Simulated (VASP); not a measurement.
Here is a VASP 6.6.1 calculation.

File INCAR:

```
  PREC = Accurate
  ENCUT = 520
  EDIFF = 1E-6
  ISMEAR = 0
  SIGMA = 0.1
  LREAL = False
  LASPH = True
  NELM = 60
  ALGO = Normal
  ISIF = 2
  LWAVE = False
  LCHARG = False
  LDIPOL = True
  IDIPOL = 3
  DIPOL = 0.5 0.5 0.322
  GGA = PE
  IVDW = 12
  NBANDS = 30
```

File KPOINTS:

```
regular mesh
0
Gamma
  9 9 1
```

The input POSCAR:

```
Si4Ni2Cl
1.0
    3.8050033500      0.0000000000      0.0000000000
   -1.9025016750      3.2952295626      0.0000000000
    0.0000000000      0.0000000000     21.9577179380
Si Ni Cl
4 2 1
Direct
    0.0000000000      0.0000000000      0.1821682932
    0.3333333333      0.6666666667      0.2529127174
    0.6666666667      0.3333333333      0.3239192436
    0.0000000000      0.0000000000      0.3897362177
    0.6666666667      0.3333333333      0.2175405053
    0.3333333333      0.6666666667      0.3579573843
    0.1666666667      0.3333333333      0.5309166449
```

Potentials or basis: VASP PAW PBE potentials, release 64 (Si, Ni, Cl).

Launch:

```bash
$ cat potpaw_PBE.64/Si/POTCAR potpaw_PBE.64/Ni/POTCAR potpaw_PBE.64/Cl/POTCAR > POTCAR
$ mpirun -np 1 vasp_std > vasp.out
```

(1) Predict the largest force.

(2) Estimate the dispersion energy per atom.

(3) Estimate the band gap on the k mesh.

## Answers

(1) 1.335 eV/Å.

(2) -0.287 eV.

(3) zero (an odd number of electrons rules out a gap without spin polarisation).

Caveat: an odd number of electrons without spin polarisation forces a metal; a magnetic or distorted state may lie lower.

Time and hardware: the PBE+D3(BJ) single point behind this (7 atoms in its input) needed 4.8 min on one MPI rank of Intel Xeon 6975P-C (Granite Rapids). The host was shared with other jobs.
